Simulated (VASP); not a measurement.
Input of a VASP 6.6.1 run:

Contents of INCAR:

```
SYSTEM = GaN
ALGO = Normal
EDIFF = 1E-6
ENCUT = 600
GGA = PE
GGA_COMPAT = .FALSE.
ISIF = 2
ISMEAR = 0
LASPH = .TRUE.
LCHARG = .FALSE.
LREAL = .FALSE.
LWAVE = .FALSE.
NBANDS = 16
NELM = 120
PREC = Accurate
SIGMA = 0.01
```

Contents of KPOINTS:

```
k-points
0
G
  6 6 6
  0 0 0
```

The input POSCAR:

```
GaN
1.0
    0.0000000000      2.1085153689      2.1085153689
    2.1085153689      0.0000000000      2.1085153689
    2.1085153689      2.1085153689      0.0000000000
Ga N
1 1
Direct
    0.5000000000      0.5000000000      0.5000000000
    0.0000000000      0.0000000000      0.0000000000
```

Potentials or basis: VASP PAW PBE potentials, release 64 (Ga_d, N).

The run is started by

```console
$ cat potpaw_PBE.64/Ga_d/POTCAR potpaw_PBE.64/N/POTCAR > POTCAR
$ mpirun -np 1 vasp_std > vasp.out
```

(1) Predict the band gap on the k mesh.

(2) Estimate the pressure.

Results:

(1) 0.61 eV, indirect (least direct gap 2.83 eV).

(2) 8.7 GPa.

Caveat: the k points lie up to 0.43 Å⁻¹ apart.

Time and hardware: the PBE single point behind this (2 atoms in its input) took 4.9 s (wall time) on one MPI rank of Intel Xeon 6975P-C (Granite Rapids). The host was shared with other jobs, which can slow a run.
